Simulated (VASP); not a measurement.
## AlN: elastic constants with r2SCAN

AlN:

```
CELL_PARAMETERS angstrom
3.09430 0.00000 0.00000
-1.54715 2.67974 0.00000
0.00000 0.00000 4.98929
ATOMIC_POSITIONS crystal
Al 0.33333 0.66667 0.00073
Al 0.66667 0.33333 0.50073
N 0.33333 0.66667 0.38127
N 0.66667 0.33333 0.88127
```

- Program: VASP 6.6.1
- Task: elastic constants
- Functional: r2SCAN
- Potentials or basis: VASP PAW PBE potentials, release 64 (Al, N)
- Cutoff: 600 eV
- k mesh: 8 × 8 × 5
- Occupations: gaussian, width 0.01 eV
- Spin: no spin polarisation
- Dipole correction: no
- Ions in elastic constants: relaxed
- Further INCAR settings: ALGO = Normal; EDIFF = 1e-08; NBANDS = 16; IBRION = 6; POTIM = 0.015; NSW = 1; ISIF = 3

```json
{"Voigt bulk modulus": "217 GPa", "Highest phonon frequency at Γ, LO-TO splitting left out": "744 cm⁻¹"}
```

Phonon frequencies in cm⁻¹ (negative: imaginary):
```csv
q point,frequencies
"(0.000, 0.000, 0.000)",-2 0 0 249 249 560 629 675 675 688 688 744
```

Elastic tensor in Voigt notation (GPa, in the Cartesian axes of the cell as first typed):
```
418 145 106   0   0   0
145 418 106   0   0   0
106 106 399   0   0   0
  0   0   0 122   0   0
  0   0   0   0 122   0
  0   0   0   0   0 137
```

Clamped-ion elastic tensor (GPa):
```
492 109  66   0   0   0
109 492  66   0   0   0
 66  66 482   0   0   0
  0   0   0 137   0   0
  0   0   0   0 137   0
  0   0   0   0   0 191
```

Run time: 29 min on 4 MPI ranks on Oxide Virtual Turin-like Processor, on a shared host, peak memory 0.34 GiB a rank.

On the elastic constants: the pressures along x, y and z are 1.7, 1.7 and −0.32 GPa, from the first "in kB" line of OUTCAR. With IBRION = 6, VASP's tables follow a convention in which the nine constants of the upper-left block (C11, C12, …, C33) lack the cell's pressure, while stability, moduli and sound speeds follow from the slopes of stress against strain, which include it. So each of those nine had the mean of the pressures along its two axes added, and the others, such as C44, are unchanged. For a stress that isn't hydrostatic this is approximate, and the constants may still be off by about 2 GPa. That makes C11 418 GPa in place of 417, and the Voigt bulk modulus 217 GPa in place of 216.

Caveat: the cell is under stress, which shifts elastic constants; the PAW data sets were made with another functional, which shifts forces and pressure a little.
